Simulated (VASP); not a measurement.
Here is a VASP 6.6.1 calculation.

The input INCAR:

```
PREC     = Accurate       # precision mode
ENCUT    = 1330           # plane-wave cutoff, eV
EDIFF    = 1E-6           # SCF threshold, eV
ISMEAR   = 0              # smearing method
SIGMA    = 0.02           # smearing width, eV
LREAL    = F              # projectors in reciprocal space
LASPH    = T              # aspherical terms in the spheres
NELM     = 120            # most SCF steps
ALGO     = Normal         # electronic algorithm
ISIF     = 2              # what is computed and relaxed
LWAVE    = F              # write WAVECAR
LCHARG   = F              # write CHGCAR
GGA      = PE             # functional
IVDW     = 12             # dispersion correction
NBANDS   = 30             # bands
GGA_COMPAT= F
```

File KPOINTS:

```
regular mesh
0
Gamma
  4 4 4
```

POSCAR

```
N
1.0
    5.6998369331      0.0000000000      0.0000000000
    0.0000000000      5.6998369331      0.0000000000
    0.0000000000      0.0000000000      5.6998369331
N
8
Direct
    0.0557805189      0.0557805189      0.0557805189
    0.4442194811      0.9442194811      0.5557805189
    0.5557805189      0.4442194811      0.9442194811
    0.9442194811      0.5557805189      0.4442194811
    0.9442021742      0.9442021742      0.9442021742
    0.5557978258      0.0557978258      0.4442021742
    0.4442021742      0.5557978258      0.0557978258
    0.0557978258      0.4442021742      0.5557978258
```

Potentials or basis: VASP PAW PBE potentials, release 64 (N_h).

The run is started by

```console
$ cat potpaw_PBE.64/N_h/POTCAR > POTCAR
$ mpirun -np 1 vasp_std > vasp.out
```

**Question.** What does it give for the band gap on the k mesh?

**Answer.** 7.44 eV (least direct gap 7.46 eV).

**Question.** Predict the largest force.

**Answer.** 0.052 eV/Å.

**Question.** What does it give for the dispersion energy per atom?

**Answer.** -0.053 eV.

**Question.** Predict the pressure.

**Answer.** -0.1 GPa.

Forces on the atoms (eV/Å):
```
N    0.030  0.030  0.030
N   -0.030 -0.030  0.030
N    0.030 -0.030 -0.030
N   -0.030  0.030 -0.030
N   -0.030 -0.030 -0.030
N    0.030  0.030 -0.030
N   -0.030  0.030  0.030
N    0.030 -0.030  0.030
```

A k mesh can miss the band edges.

The PBE+D3(BJ) single point behind this (8 atoms in its input) took 2.4 min on one MPI rank of Intel Xeon Platinum 8559C (Emerald Rapids). The host was shared, so the time is rough.
